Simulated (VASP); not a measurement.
# AlN (a cell with a defect) in VASP: single point with PBEsol

Aim: the single point of AlN (a cell with a defect) with PBEsol.

Everything below comes from runs of VASP 6.6.1. Logs are shortened: lines on timing, memory, paths and dates and some standing lists are left out, and cuts for length are marked.

**1. The cell of the first run**

The cell holds a defect, 62 atoms: a = 8.755 Å, b = 8.755 Å, c = 8.755 Å, α = 90.00°, β = 90.00°, γ = 90.00°.

**2. Single point, PBEsol, collinear spin**

Contents of INCAR:

```
  PREC = Accurate
  ENCUT = 520
  EDIFF = 1E-7
  ISMEAR = -1
  SIGMA = 0.05
  LREAL = Auto
  LASPH = T
  NELM = 150
  ALGO = Normal
  ISIF = 2
  LWAVE = F
  LCHARG = T
  ISPIN = 2
  MAGMOM = 0 0 0 0.25 0 0 0 0 0 0 0.25 0 0 0 0 0 0 0 0.25 0 0 0 0 0 0 0 0.25 0 0 0 0 0 0 0 0 0 0 0.25 0 0.25 0 0 0 0 0 0 0 0 0.25 0 0 0 0 0 0 0 0 0 0.25 0 0 0
  LORBIT = 11
  GGA = PS
  LELF = T
  LVHAR = T
  ISYM = 0
  NBANDS = 165
```

Contents of KPOINTS:

```
Automatic mesh
0
Gamma
  1 1 1
  0.25 0.25 0.25
```

Contents of POSCAR:

```
AlN
1.0
    8.7554440000      0.0000000000      0.0000000000
    0.0000000000      8.7554440000      0.0000000000
    0.0000000000      0.0000000000      8.7554440000
Al N
31 31
Direct
    0.9995610000      0.0001100000      0.0002780000
    0.9999990000      0.0007460000      0.5009210000
    0.9999960000      0.5007940000      0.0008560000
    0.9961400000      0.4962370000      0.4963800000
    0.5004230000      0.0000020000      0.0001110000
    0.5002800000      0.9999340000      0.4999800000
    0.5002620000      0.4998570000      0.0000650000
    0.2504490000      0.2497900000      0.9996640000
    0.2495010000      0.2496880000      0.4989800000
    0.2500640000      0.7499620000      0.0012270000
    0.2543530000      0.7528380000      0.4980200000
    0.7495220000      0.2500410000      0.0004750000
    0.7505590000      0.2493970000      0.5032050000
    0.7495380000      0.7509860000      0.9992380000
    0.7479690000      0.7483610000      0.5013150000
    0.2504350000      0.9996210000      0.2498430000
    0.2500970000      0.0010210000      0.7500060000
    0.2495200000      0.4990500000      0.2497450000
    0.2538830000      0.4985060000      0.7529150000
    0.7494520000      0.0002320000      0.2502580000
    0.7495920000      0.9990750000      0.7510560000
    0.7505560000      0.5031090000      0.2494560000
    0.7480940000      0.5010490000      0.7486990000
    0.9987000000      0.2494640000      0.2496080000
    0.0009840000      0.2493670000      0.7504760000
    0.0009910000      0.7503530000      0.2495950000
    0.9956870000      0.7533220000      0.7534670000
    0.4978280000      0.2494340000      0.2494950000
    0.5009690000      0.2515220000      0.7494330000
    0.5006660000      0.7490880000      0.2517490000
    0.5021030000      0.7477790000      0.7479740000
    0.1247010000      0.1249870000      0.1250670000
    0.1241690000      0.1242530000      0.6254260000
    0.1240220000      0.6253430000      0.1242720000
    0.6249800000      0.1246070000      0.1247670000
    0.6254780000      0.1243970000      0.6259240000
    0.6254440000      0.6258050000      0.1244730000
    0.6378980000      0.6360970000      0.6365590000
    0.3742290000      0.3749080000      0.1243610000
    0.3614640000      0.3637050000      0.6353120000
    0.3749310000      0.8758690000      0.1246910000
    0.3739640000      0.8749840000      0.6264160000
    0.8758930000      0.3752590000      0.1245420000
    0.8773810000      0.3755500000      0.6266970000
    0.8754340000      0.8752200000      0.1252580000
    0.8774460000      0.8758650000      0.6245770000
    0.3742910000      0.1243310000      0.3750670000
    0.3749230000      0.1245800000      0.8758670000
    0.3615300000      0.6347090000      0.3638110000
    0.3739170000      0.6263680000      0.8751770000
    0.8758500000      0.1243900000      0.3754150000
    0.8754510000      0.1251060000      0.8753350000
    0.8773550000      0.6265490000      0.3757140000
    0.8774780000      0.6244750000      0.8760690000
    0.1237780000      0.3750050000      0.3751140000
    0.1237400000      0.3763650000      0.8757320000
    0.1237250000      0.8757310000      0.3765300000
    0.1254370000      0.8744430000      0.8745140000
    0.6404620000      0.3609100000      0.3610260000
    0.6256450000      0.3750450000      0.8758370000
    0.6255690000      0.8755460000      0.3752550000
    0.6245970000      0.8763190000      0.8764050000
```

Potentials or basis: VASP PAW PBE potentials, release 64 (Al, N).

Command:

```bash
> cat potpaw_PBE.64/Al/POTCAR potpaw_PBE.64/N/POTCAR > POTCAR
> mpirun -np 1 vasp_std > vasp.out
```

OUTCAR:

```text
PREC = Accurate
   ENCUT = 520
   EDIFF = 1E-7
   ISMEAR = -1
   LREAL = Auto
   LASPH = T
   NELM = 150
   ISIF = 2
   ISPIN = 2
   LORBIT = 11
   GGA = PS
   ISYM = 0

 ion  position               nearest neighbor table
   1  1.000  0.000  0.000-  45 1.89  52 1.89  32 1.89  58 1.91  27 3.06  24 3.09  25 3.09  26 3.09
                            14 3.09  21 3.09  12 3.10  20 3.10  16 3.10   8 3.10  10 3.10  17 3.10
   2  1.000  0.001  0.501-  46 1.88  33 1.88  57 1.89  51 1.89  13 3.08  25 3.08   9 3.09  17 3.09
                            27 3.10  24 3.10  21 3.10  20 3.10  16 3.10  26 3.11  11 3.11  15 3.12
   3  1.000  0.501  0.001-  54 1.88  34 1.88  56 1.89  43 1.89  22 3.08  26 3.08  18 3.09  10 3.09
                            27 3.10  24 3.10  14 3.10  12 3.10   8 3.10  25 3.11  19 3.11  23 3.12
   4  0.996  0.496  0.496-  53 1.87  44 1.87  55 1.87  13 3.05  22 3.05  24 3.06   9 3.10  18 3.10
                            15 3.10  23 3.10  26 3.10  25 3.10  27 3.18  19 3.18  11 3.19
   5  0.500  0.000  0.000-  62 1.88  35 1.89  41 1.89  48 1.89  14 3.08  21 3.08  28 3.09  12 3.09
                            20 3.09  16 3.09   8 3.09  10 3.10  17 3.10  29 3.11  30 3.11  31 3.12
   6  0.500  1.000  0.500-  61 1.89  47 1.90  36 1.90  42 1.91  11 3.05  20 3.09  30 3.09  15 3.09
                            13 3.09  16 3.10  28 3.10  31 3.10  17 3.10  21 3.10   9 3.10  29 3.10
   7  0.500  0.500  0.000-  60 1.89  39 1.90  37 1.90  50 1.91  19 3.06  29 3.09  12 3.09  23 3.09
                            22 3.09  28 3.09   8 3.09  31 3.10  10 3.10  14 3.10  18 3.10  30 3.10
   8  0.250  0.250  1.000-  48 1.89  39 1.89  32 1.90  56 1.91  19 3.07  28 3.08  17 3.09  25 3.09
                            18 3.09   5 3.09   7 3.09  16 3.10   1 3.10  29 3.10   3 3.10  24 3.11
   9  0.250  0.250  0.499-  40 1.84  47 1.89  55 1.90  33 1.91  28 3.08   2 3.09  18 3.09  16 3.09
                            17 3.09   4 3.10  25 3.10  24 3.10   6 3.10  29 3.11  19 3.11
  10  0.250  0.750  0.001-  50 1.89  34 1.89  41 1.89  58 1.90  26 3.08  16 3.08   3 3.09  18 3.09
                            19 3.09   7 3.10   5 3.10   1 3.10  30 3.10  27 3.11  17 3.11  31 3.13
  11  0.254  0.753  0.498-  49 1.83  42 1.87  57 1.90  30 3.05   6 3.05  16 3.06  31 3.08  17 3.10
                            26 3.11  18 3.11   2 3.11  19 3.15  27 3.18   4 3.19
  12  0.750  0.250  0.000-  60 1.89  35 1.89  43 1.90  52 1.90  24 3.09   7 3.09   5 3.09  20 3.09
                            29 3.09   1 3.10  21 3.10  28 3.10   3 3.10  25 3.10  22 3.11  23 3.11
  13  0.751  0.249  0.503-  59 1.85  36 1.88  44 1.90  51 1.91   4 3.05  29 3.07  23 3.08  25 3.08
                             2 3.08  21 3.08   6 3.09  24 3.11  20 3.11  28 3.14  22 3.14
  14  0.750  0.751  0.999-  62 1.89  37 1.89  45 1.90  54 1.91  27 3.05  21 3.07  22 3.08   5 3.08
                            31 3.09   1 3.09  20 3.10   7 3.10  23 3.10   3 3.10  30 3.10  26 3.11
  15  0.748  0.748  0.501-  38 1.82  61 1.90  53 1.91  46 1.92  31 3.05  23 3.06  30 3.08  22 3.08
                             6 3.09  27 3.10   4 3.10  21 3.10  20 3.11   2 3.12  26 3.12
  16  0.250  1.000  0.250-  41 1.89  47 1.89  32 1.90  57 1.91  11 3.06  28 3.08  10 3.08  26 3.09
                             9 3.09   5 3.09   6 3.10   8 3.10   1 3.10  30 3.10   2 3.10  24 3.11
  17  0.250  0.001  0.750-  42 1.89  33 1.89  48 1.89  58 1.90  25 3.08   8 3.09   2 3.09   9 3.09
                             6 3.10  11 3.10   5 3.10   1 3.10  29 3.10  27 3.11  10 3.11  31 3.13
[... 320 lines left out ...]
      6      -8.2240      1.00000
[... 545 lines left out ...]
    135      11.2127      0.00000
    136      11.2315      0.00000
 Fermi energy:         6.5205858434

 spin component 2

 k-point     1 :       0.2500    0.2500    0.2500
  band No.  band energies     occupation
      1      -9.2204      1.00000
      2      -8.7156      1.00000
      3      -8.6527      1.00000
      4      -8.5844      1.00000
      5      -8.2211      1.00000
      6      -8.1986      1.00000
[... 545 lines left out ...]
    135      11.2260      0.00000
    136      11.2505      0.00000
 [bands above 136 left out]

------------------------ aborting loop because EDIFF is reached ----------------------------------------

  FORCE on cell =-STRESS in cart. coord.  units (eV):
  Direction    XX          YY          ZZ          XY          YZ          ZX
  --------------------------------------------------------------------------------------
  -------------------------------------------------------------------------------------
  Total        2.9158345      2.7680876      2.8130384      0.0126513     -0.0286592      0.0341057
  in kB        6.9604759      6.6077848      6.7150882      0.0302002     -0.0684132      0.0814148
  external PRESSURE =       6.7611163 kB  Pullay stress =       0.0000000 kB

 VOLUME and BASIS-vectors are now :
 -----------------------------------------------------------------------------
  energy-cutoff  :      520.00
  volume of cell :      671.17
      direct lattice vectors                 reciprocal lattice vectors
     8.755444000  0.000000000  0.000000000     0.114214653  0.000000000  0.000000000
     0.000000000  8.755444000  0.000000000     0.000000000  0.114214653  0.000000000
     0.000000000  0.000000000  8.755444000     0.000000000  0.000000000  0.114214653

 POSITION                                       TOTAL-FORCE (eV/Angst)
 -----------------------------------------------------------------------------------
      8.75160      0.00096      0.00243         0.009892      0.051266      0.045125
      8.75544      0.00653      4.38579         0.039023      0.054985     -0.139819
      8.75541      4.38467      0.00749         0.039213     -0.148880      0.052243
      8.72165      4.34478      4.34603         0.027945     -0.021755     -0.020464
      4.38143      0.00002      0.00097        -0.141914      0.063105      0.059570
      4.38017      8.75487      4.37755         0.004188      0.089703     -0.037145
[... 54 lines left out ...]
      5.47713      7.66579      3.28552         0.005731     -0.077122      0.042680
      5.46862      7.67256      7.67331         0.069750     -0.110055     -0.108958
 -----------------------------------------------------------------------------------
    total drift:                               -0.010283     -0.004997     -0.012198

  FREE ENERGIE OF THE ION-ELECTRON SYSTEM (eV)
  ---------------------------------------------------
  free  energy   TOTEN  =      -474.1364841856 eV

  energy  without entropy=     -474.0863346363  energy(sigma->0) =     -474.11140941

 total charge

# of ion       s       p       d       tot
------------------------------------------
    1        0.370   0.445   0.000   0.815
    2        0.374   0.455   0.000   0.829
    3        0.374   0.455   0.000   0.830
    4        0.380   0.420   0.000   0.800
    5        0.373   0.451   0.000   0.824
    6        0.369   0.440   0.000   0.809
[... 54 lines left out ...]
   61        1.217   2.622   0.000   3.839
   62        1.220   2.621   0.000   3.841
--------------------------------------------------
tot         49.429  94.543   0.000 143.972

 magnetization (x)

# of ion       s       p       d       tot
------------------------------------------
    1       -0.000  -0.000   0.000  -0.000
    2        0.000   0.003   0.000   0.003
    3        0.000   0.003   0.000   0.003
    4        0.000   0.000   0.000   0.000
    5        0.000   0.003   0.000   0.003
    6        0.000   0.000   0.000   0.000
[... 54 lines left out ...]
   61       -0.000   0.000   0.000  -0.000
   62        0.001   0.018   0.000   0.019
--------------------------------------------------
tot          0.030   1.320   0.000   1.351
```

Run time: 1.7 h. Hardware: 1 thread of Oxide Virtual Turin-like, shared host; peak memory 1.2 GiB.

What came out:

| Item | Value |
| --- | --- |
| Free energy | -474.1365 eV |
| Pressure | 0.7 GPa |
| Largest force | 0.400 eV/Å |
| Band gap on the k mesh | 0.06 eV |
| Net moment | 2.00 μB per cell |
| Site moments | Al -0.00, +0.00 (each value once); N +0.00, +0.02, +0.03, -0.00, +0.23, +0.26, +0.25, +0.37 (each value once) μB |
| Valence electrons inside the program's atomic spheres | Al 0.81, 0.83, 0.80, 0.82 (each value once); N 3.83, 3.84, 3.79, 3.76, 3.74 (each value once) |

Forces on the atoms (eV/Å):
```
Al   0.010  0.051  0.045
Al   0.039  0.055 -0.140
Al   0.039 -0.149  0.052
Al   0.028 -0.022 -0.020
Al  -0.142  0.063  0.060
Al   0.004  0.090 -0.037
Al   0.000 -0.038  0.082
Al  -0.008  0.024 -0.006
Al   0.114  0.084  0.028
Al   0.050  0.056  0.065
Al   0.010 -0.021 -0.123
Al   0.058  0.053  0.070
Al  -0.053  0.041 -0.217
Al   0.029 -0.024  0.122
Al   0.165  0.193 -0.307
Al  -0.005  0.001  0.031
Al   0.050  0.073  0.055
Al   0.095 -0.008  0.072
Al   0.031 -0.156 -0.030
Al   0.057  0.074  0.049
Al   0.025  0.125 -0.019
Al  -0.054 -0.221  0.045
Al   0.168 -0.308  0.193
Al  -0.058  0.017  0.018
Al   0.060  0.053  0.066
Al   0.052  0.068  0.044
Al   0.097  0.007  0.006
Al   0.095  0.141  0.143
Al  -0.126  0.033 -0.045
Al  -0.099 -0.035  0.022
Al  -0.290  0.156  0.153
N    0.029 -0.028 -0.028
N   -0.054 -0.064  0.002
N   -0.042  0.005 -0.050
N    0.015 -0.096 -0.092
N    0.014 -0.075  0.075
N    0.010  0.078 -0.067
N   -0.102  0.027  0.002
N   -0.037 -0.018 -0.049
N    0.005  0.032  0.102
N    0.024 -0.030 -0.060
N    0.048 -0.061  0.034
N    0.016  0.051 -0.080
N   -0.068  0.041  0.059
N   -0.036 -0.043 -0.045
N   -0.119 -0.114  0.078
N   -0.041 -0.058 -0.028
N    0.028 -0.067 -0.017
N    0.027  0.123  0.041
N    0.046  0.037 -0.056
N    0.017 -0.080  0.048
N   -0.037 -0.052 -0.040
N   -0.067  0.059  0.043
N   -0.124  0.079 -0.115
N    0.005 -0.018 -0.026
N   -0.034  0.041 -0.027
N   -0.023 -0.038  0.029
N   -0.017 -0.040 -0.035
N   -0.008 -0.027 -0.033
N    0.011  0.045 -0.074
N    0.006 -0.077  0.043
N    0.070 -0.110 -0.109
```

Caveat: the smearing spreads over this small gap; semilocal functionals underestimate gaps, and a narrow one can read as zero; the PAW data sets were made with another functional, which shifts forces and pressure a little.
